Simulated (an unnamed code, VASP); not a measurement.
## Two plane-wave programs on Fe

```xyz
2
Lattice="0.0000 2.5145 2.5145 2.5145 0.0000 2.5145 2.5145 2.5145 0.0000" Properties=species:S:1:pos:R:3 pbc="T T T"
Fe    0.6286    0.6286    0.6286
Fe    4.4004    4.4004    4.4004
```

Alike in both runs: task relaxation of cell and atoms; functional PBE; k mesh 11 × 11 × 11; occupations fermi-dirac, width 0.1 eV; no spin polarisation.

|  | VASP | unnamed code |
| --- | --- | --- |
| version | VASP 6.6.1 | unnamed code |
| potentials or method | VASP PAW PBE potentials, release 64 (Fe_sv) | plane waves (420 eV) with PAW, scalar-relativistic |
| plane-wave cutoff (eV) | 690 | 420 |
| valence electrons in the cell | 32 | 32 |

The unnamed code gave:

```
relaxed volume (Å³/atom)                                                      : 14.49
relaxed length of the cell vector where the two differ most in proportion (Å) : 3.448
```

**Question.** Estimate VASP's values.

**Answer.** Relaxed volume (Å³/atom): 14.45; relaxed length of the cell vector where the two differ most in proportion (Å): 3.444.

Time and hardware:

- unnamed code: 14 s of wall time on 1 thread of an Intel Xeon Platinum 8259CL (Skylake/Cascade Lake), started by `dft run input.yaml --threads 1 --pin off --max-ram 3584MiB --backend cpu --events-out ev --progress --plain --runs-dir out`.

Each time is that of a single run on a shared host, so it is rough. The unnamed code's time covers its whole relaxation, of 5 steps. The unnamed code was a development build. These times show the scale of the cost.
